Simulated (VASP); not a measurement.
# AgI (P6_3mc) in VASP: single point with HSE06

Aim: the single point of AgI with HSE06.

Program: VASP 6.6.1. These are calculated values, not measurements. Logs are shortened: lines on timing, memory, paths and dates and some standing lists are left out, and cuts for length are marked.

### 1 The cell of the first run

It takes space group P6_3mc (No. 186, hexagonal). Conventional cell: a = 4.558 Å, b = 4.558 Å, c = 7.781 Å, α = 90.00°, β = 90.00°, γ = 120.00°. Ag (site symmetry 3m) has 4 I at 2.82 to 2.84 Å within 3.7 Å. Within 3.7 Å of I (site symmetry 3m) lie 4 Ag at 2.82 to 2.84 Å.

### 2 Single point, HSE06 (epitaxial xy strain -2.0%)

The input, POSCAR:

```
AgI
1.0
    4.5578543080      0.0000000000      0.0000000000
   -2.2789271540      3.9472176175      0.0000000000
    0.0000000000      0.0000000000      7.7814807230
Ag I
2 2
Direct
    0.3333333333      0.6666666667      0.0061068244
    0.6666666667      0.3333333333      0.5061068244
    0.3333333333      0.6666666667      0.3688931756
    0.6666666667      0.3333333333      0.8688931756
```

The input, INCAR.step1:

```
ALGO     = Normal         # electronic algorithm
EDIFF    = 1E-5           # SCF threshold, eV
ENCUT    = 400            # plane-wave cutoff, eV
GGA      = PE             # functional
GGA_COMPAT= F            
ISIF     = 2              # what is computed and relaxed
ISMEAR   = 0              # smearing method
KPAR     = 4            
LASPH    = T              # aspherical terms in the spheres
LCHARG   = F              # write CHGCAR
LREAL    = F              # projectors in reciprocal space
LWAVE    = T              # write WAVECAR
NBANDS   = 26             # bands
NELM     = 120            # most SCF steps
PREC     = Accurate       # precision mode
SIGMA    = 0.01           # smearing width, eV
```

The input, INCAR.step2:

```
ALGO     = Normal         # electronic algorithm
EDIFF    = 1E-6           # SCF threshold, eV
ENCUT    = 400            # plane-wave cutoff, eV
GGA      = PE             # functional
GGA_COMPAT= F            
HFSCREEN = 0.2079         # screening, 1/A
ISIF     = 2              # what is computed and relaxed
ISMEAR   = 0              # smearing method
ISTART   = 1            
KPAR     = 4            
LASPH    = T              # aspherical terms in the spheres
LCHARG   = F              # write CHGCAR
LHFCALC  = T              # exact exchange
LREAL    = F              # projectors in reciprocal space
LWAVE    = F              # write WAVECAR
NBANDS   = 26             # bands
NELM     = 120            # most SCF steps
PREC     = Accurate       # precision mode
PRECFOCK = Normal       
SIGMA    = 0.01           # smearing width, eV
```

The input, KPOINTS:

```
k-points
0
Gamma
  6 6 2
```

Potentials or basis: VASP PAW PBE potentials, release 64 (Ag, I).

Started as:

```sh
> cat potpaw_PBE.64/Ag/POTCAR potpaw_PBE.64/I/POTCAR > POTCAR
> cp INCAR.step1 INCAR
> mpirun -np 4 vasp_std > vasp.out
> cp INCAR.step2 INCAR
> mpirun -np 4 vasp_std > vasp.out
```

OUTCAR:

```text
EDIFF = 1E-6
   ENCUT = 400
   GGA = PE
   HFSCREEN = 0.2079
   ISIF = 2
   ISMEAR = 0
   ISTART = 1
   LASPH = T
   LHFCALC = T
   LREAL = F
   NELM = 120
   PREC = Accurate
   PRECFOCK = Normal

 ion  position               nearest neighbor table
   1  0.333  0.667  0.006-   3 2.82   4 2.84   4 2.84   4 2.84
   2  0.667  0.333  0.506-   4 2.82   3 2.84   3 2.84   3 2.84
   3  0.333  0.667  0.369-   1 2.82   2 2.84   2 2.84   2 2.84
   4  0.667  0.333  0.869-   2 2.82   1 2.84   1 2.84   1 2.84

  LATTYP: Found a hexagonal cell.
 ALAT       =     4.5578543080
 C/A-ratio  =     1.7072684200

  Lattice vectors:

 A1 = (   4.5578543080,   0.0000000000,   0.0000000000)
 A2 = (  -2.2789271540,   3.9472176175,   0.0000000000)
 A3 = (   0.0000000000,   0.0000000000,   7.7814807230)

Analysis of symmetry for initial positions (statically):
=====================================================================
 Subroutine PRICEL returns:
 Original cell was already a primitive cell.

 Routine SETGRP: Setting up the symmetry group for a
 hexagonal supercell.

 Subroutine GETGRP returns: Found 12 space group operations
 (whereof  6 operations were pure point group operations)
 out of a pool of 24 trial point group operations.

The static configuration has the point symmetry C_3v.
 The point group associated with its full space group is C_6v.

Analysis of symmetry for dynamics (positions and initial velocities):
=====================================================================
 Subroutine PRICEL returns:
 Original cell was already a primitive cell.

 Routine SETGRP: Setting up the symmetry group for a
 hexagonal supercell.

 Subroutine GETGRP returns: Found 12 space group operations
 (whereof  6 operations were pure point group operations)
 out of a pool of 24 trial point group operations.

The dynamic configuration has the point symmetry C_3v.
 The point group associated with its full space group is C_6v.

 Subroutine INISYM returns: Found 12 space group operations
 (whereof  6 operations are pure point group operations),
 and found     1 'primitive' translations

----------------------------------------------------------------------------------------

                                     Primitive cell

  volume of cell :     139.9954

  direct lattice vectors                    reciprocal lattice vectors
     4.557854308  0.000000000  0.000000000     0.219401484  0.126671506  0.000000000
    -2.278927154  3.947217618  0.000000000     0.000000000  0.253343012  0.000000000
     0.000000000  0.000000000  7.781480723     0.000000000  0.000000000  0.128510246

  length of vectors
     4.557854308  4.557854308  7.781480723     0.253343012  0.253343012  0.128510246

  position of ions in fractional coordinates (direct lattice)
     0.333333333  0.666666667  0.006106824
     0.666666667  0.333333333  0.506106824
     0.333333333  0.666666667  0.368893176
     0.666666667  0.333333333  0.868893176

  ion indices of the primitive-cell ions
   primitive index   ion index
                 1           1
                 2           2
                 3           3
                 4           4

----------------------------------------------------------------------------------------

 KPOINTS: k-points

Automatic generation of k-mesh.
 Grid dimensions read from file:
 generate k-points for:    6    6    2

 Generating k-lattice:

  Cartesian coordinates                     Fractional coordinates (reciprocal lattice)
     0.036566914  0.021111918  0.000000000     0.166666667  0.000000000  0.000000000
     0.000000000  0.042223835  0.000000000     0.000000000  0.166666667  0.000000000
     0.000000000  0.000000000  0.064255123     0.000000000  0.000000000  0.500000000

  Length of vectors
     0.042223835  0.042223835  0.064255123

  Shift w.r.t. Gamma in fractional coordinates (k-lattice)
     0.000000000  0.000000000  0.000000000

 Subroutine IBZKPT returns following result:
 ===========================================

 Found     14 irreducible k-points:

 Following reciprocal coordinates:
            Coordinates               Weight
  0.000000  0.000000  0.000000      1.000000
  0.166667  0.000000  0.000000      6.000000
  0.333333  0.000000  0.000000      6.000000
  0.500000  0.000000  0.000000      3.000000
  0.166667  0.166667  0.000000      6.000000
  0.333333  0.166667  0.000000     12.000000
  0.333333  0.333333  0.000000      2.000000
  0.000000  0.000000  0.500000      1.000000
  0.166667  0.000000  0.500000      6.000000
  0.333333  0.000000  0.500000      6.000000
  0.500000  0.000000  0.500000      3.000000
  0.166667  0.166667  0.500000      6.000000
  0.333333  0.166667  0.500000     12.000000
  0.333333  0.333333  0.500000      2.000000
   k-points           NKPTS =     14   k-points in BZ     NKDIM =     72   number of bands    NBANDS=     26
   number of dos      NEDOS =    301   number of ions     NIONS =      4
   total plane-waves  NPLWV =  48600
   dimension x,y,z NGX =    30 NGY =   30 NGZ =   54
   dimension x,y,z NGXF=    60 NGYF=   60 NGZF=  108
   ions per type =               2   2
   NGX,Y,Z   is equivalent  to a cutoff of  10.94, 10.94, 11.54 a.u.
   NGXF,Y,Z  is equivalent  to a cutoff of  21.88, 21.88, 23.07 a.u.
 SYSTEM =  unknown system
   PREC   = accura    normal or accurate (medium, high low for compatibility)
   ISTART =      1    job   : 0-new  1-cont  2-samecut
   ICHARG =      0    charge: 1-file 2-atom 10-const
   ISPIN  =      1    spin polarized calculation?
   LNONCOLLINEAR =      F non collinear calculations
   LSORBIT =      F    spin-orbit coupling
   LASPH  =      T    aspherical Exc in radial PAW
   ENCUT  =  400.0 eV  29.40 Ry    5.42 a.u.   7.43  7.43 12.69*2*pi/ulx,y,z
   NELM   =    120;   NELMIN=  2; NELMDL=  0     # of ELM steps
   EDIFF  = 0.1E-05   stopping-criterion for ELM
   LREAL  =      F    real-space projection
   EDIFFG = 0.1E-04   stopping-criterion for IOM
   NSW    =      0    number of steps for IOM
   IBRION =     -1    ionic relax: 0-MD 1-quasi-New 2-CG
   NFREE  =      0    steps in history (QN), initial steepest desc. (CG)
   ISIF   =      2    stress and relaxation
   ISYM   =      3    0-nonsym 1-usesym 2-fastsym
   POTIM  = 0.5000    time-step for ionic-motion
   TEBEG  =    0.0;   TEEND  =   0.0 temperature during run
   PSTRESS=    0.0 pullay stress
   NELECT =      36.0000    total number of electrons
   NUPDOWN=      -1.0000    fix difference up-down
   EMIN   =  10.00;   EMAX   =-10.00  energy-range for DOS
   EFERMI =   0.00;   METHOD = LEGACY
   ISMEAR =     0;   SIGMA  =   0.01  broadening in eV -4-tet -1-fermi 0-gaus
   EFERMI_NEDOS =   21; number of points for ismear=-14 and -15
   IALGO  =     38    algorithm
   IMIX   =      1    mixing-type and parameters
     AMIX     =   0.40;   BMIX     =  1.00
     AMIX_MAG =   1.60;   BMIX_MAG =  1.00
  volume/ion in A,a.u.               =      35.00       236.18
  Fermi-wavevector in a.u.,A,eV,Ry     =   1.041049  1.967297 14.745757  1.083783
  Thomas-Fermi vector in A             =   2.175652
   LORBIT       =      0    0 simple, 1 ext, 2 COOP (PROOUT), +10 PAW based schemes
   GGA     = PE    functional components
   LHFCALC =     T    Hartree Fock is set to
   PRECFOCK=normal    Normal, Fast or Accurate (Low or Medium for compatibility)
   ENCUT4O =  -1.0   cutoff for four orbital integrals eV
   NKREDX  =     1    reduce k-point grid by
   NKREDY  =     1    reduce k-point grid by
   NKREDZ  =     1    reduce k-point grid by
   AEXX    =    0.2500 exact exchange contribution
   HFSCREEN=    0.2079 screening length (either q_TF or 0.3 A-1)
   HFSCREENC=   0.2079 screening length for correlation (either q_TF or 0.3 A-1)
   ENCUTFOCK=  -1.0 apply spherical cutoff to Coloumb kernel
   IVDW    =     0    specifies the selected vdW correction
   LEPSILON=     F    determine dielectric tensor
   LRPA    =     F    only Hartree local field effects (RPA)
 non-spin polarized calculation
 Gauss-broadening in eV      SIGMA  =   0.01
  energy-cutoff  :      400.00
  volume of cell :      140.00
 maximum number of plane-waves:      2575
 NGX is ok and might be reduce to    30

 number of electron      36.0000009 magnetization

 Free energy of the ion-electron system (eV)
  ---------------------------------------------------
  ext. energy  EPLUGINS =         0.00000000
  ---------------------------------------------------
  free energy    TOTEN  =       -11.44875073 eV

  energy without entropy =      -11.44875073  energy(sigma->0) =      -11.44875073

 E-fermi :   2.2299     XC(G=0):  -6.9419

 val. band max:        2.1541899380   @ k =   0.0000   0.0000   0.0000
 cond. band min:       4.6153979166   @ k =   0.0000   0.0000   0.0000
 fundamental gap:      2.4612079786
 Fermi energy:         2.2299218402

 k-point     1 :       0.0000    0.0000    0.0000
  band No.  band energies     occupation
      1     -11.4282      2.00000
      2     -11.1446      2.00000
      3      -2.5887      2.00000
      4      -2.4716      2.00000
      5      -2.4716      2.00000
      6      -2.2908      2.00000
[... 18 lines left out ...]
     25      10.1560      0.00000
     26      10.4044      0.00000

 k-point     2 :       0.1667    0.0000    0.0000
  band No.  band energies     occupation
      1     -11.3587      2.00000
      2     -11.1065      2.00000
      3      -2.5426      2.00000
      4      -2.4799      2.00000
      5      -2.4365      2.00000
      6      -2.2790      2.00000
[... 18 lines left out ...]
     25      10.1108      0.00000
     26      10.6954      0.00000

 k-point     3 :       0.3333    0.0000    0.0000
  band No.  band energies     occupation
      1     -11.2046      2.00000
      2     -11.0377      2.00000
      3      -2.4815      2.00000
      4      -2.4462      2.00000
      5      -2.3777      2.00000
      6      -2.1379      2.00000
[... 282 lines left out ...]
 k-point    13 :       0.3333    0.1667    0.5000
  band No.  band energies     occupation
      1     -11.0630      2.00000
      2     -11.0630      2.00000
      3      -2.4333      2.00000
      4      -2.4333      2.00000
      5      -2.2386      2.00000
      6      -2.2386      2.00000
[... 18 lines left out ...]
     25      10.9504      0.00000
     26      10.9504      0.00000

 k-point    14 :       0.3333    0.3333    0.5000
  band No.  band energies     occupation
      1     -11.0337      2.00000
      2     -11.0337      2.00000
      3      -2.3349      2.00000
      4      -2.3349      2.00000
      5      -2.3158      2.00000
      6      -2.3158      2.00000
[... 18 lines left out ...]
     25      11.4676      0.00000
     26      11.4676      0.00000

------------------------ aborting loop because EDIFF is reached ----------------------------------------

  FORCE on cell =-STRESS in cart. coord.  units (eV):
  Direction    XX          YY          ZZ          XY          YZ          ZX
  --------------------------------------------------------------------------------------
  -------------------------------------------------------------------------------------
  Total        0.8243615      0.8243615      0.2255906      0.0000000      0.0000000      0.0000000
  in kB        9.4344056      9.4344056      2.5817715      0.0000000      0.0000000      0.0000000
  external PRESSURE =       7.1501942 kB  Pullay stress =       0.0000000 kB

 VOLUME and BASIS-vectors are now :
 -----------------------------------------------------------------------------
  energy-cutoff  :      400.00
  volume of cell :      140.00
      direct lattice vectors                 reciprocal lattice vectors
     4.557854308  0.000000000  0.000000000     0.219401484  0.126671506  0.000000000
    -2.278927154  3.947217618  0.000000000     0.000000000  0.253343012  0.000000000
     0.000000000  0.000000000  7.781480723     0.000000000  0.000000000  0.128510246

 POSITION                                       TOTAL-FORCE (eV/Angst)
 -----------------------------------------------------------------------------------
     -0.00000      2.63148      0.04752        -0.000000      0.000000     -0.010019
      2.27893      1.31574      3.93826         0.000000     -0.000000     -0.010019
     -0.00000      2.63148      2.87054         0.000000      0.000000      0.010019
      2.27893      1.31574      6.76128         0.000000     -0.000000      0.010019
 -----------------------------------------------------------------------------------
    total drift:                               -0.000000     -0.000000     -0.000645

  FREE ENERGIE OF THE ION-ELECTRON SYSTEM (eV)
  ---------------------------------------------------
  free  energy   TOTEN  =       -11.4487507258 eV

  energy  without entropy=      -11.4487507258  energy(sigma->0) =      -11.44875073
```

Run time: 27 min. Hardware: 4 MPI ranks of Intel Xeon Platinum 8488C (Sapphire Rapids), shared host; peak memory 0.35 GiB.

What came out:

* Free energy: -11.4488 eV
* Pressure: 0.7 GPa
* Largest force: 0.010 eV/Å
* Band gap on the k mesh: 2.46 eV

Forces in eV/Å, atoms in the order of the input:
```
Ag   0.000  0.000 -0.010
Ag   0.000  0.000 -0.010
I    0.000  0.000  0.010
I    0.000  0.000  0.010
```

Levels at points of the mesh, in eV from the valence-band top:
```
           k point  band 15  band 16  band 17  band 18  band 19  band 20  band 21  band 22
(0.00, 0.00, 0.00)    -0.73    -0.11     0.00     0.00     2.46     4.06     6.80     7.13
(0.50, 0.00, 0.00)    -2.35    -1.78    -1.16    -0.66     4.45     4.87     5.71     6.87
(0.00, 0.00, 0.50)    -0.37    -0.37    -0.37    -0.37     3.88     3.88     6.71     6.71
(0.50, 0.00, 0.50)    -1.39    -1.39    -1.22    -1.22     4.29     4.29     6.04     6.04
```

Caveat: the cell differs from its parent crystal (epitaxial xy strain -2.0%); the PAW data sets were made with another functional, which shifts forces and pressure a little; spin-orbit coupling is left out, which moves the levels of the heavy elements.
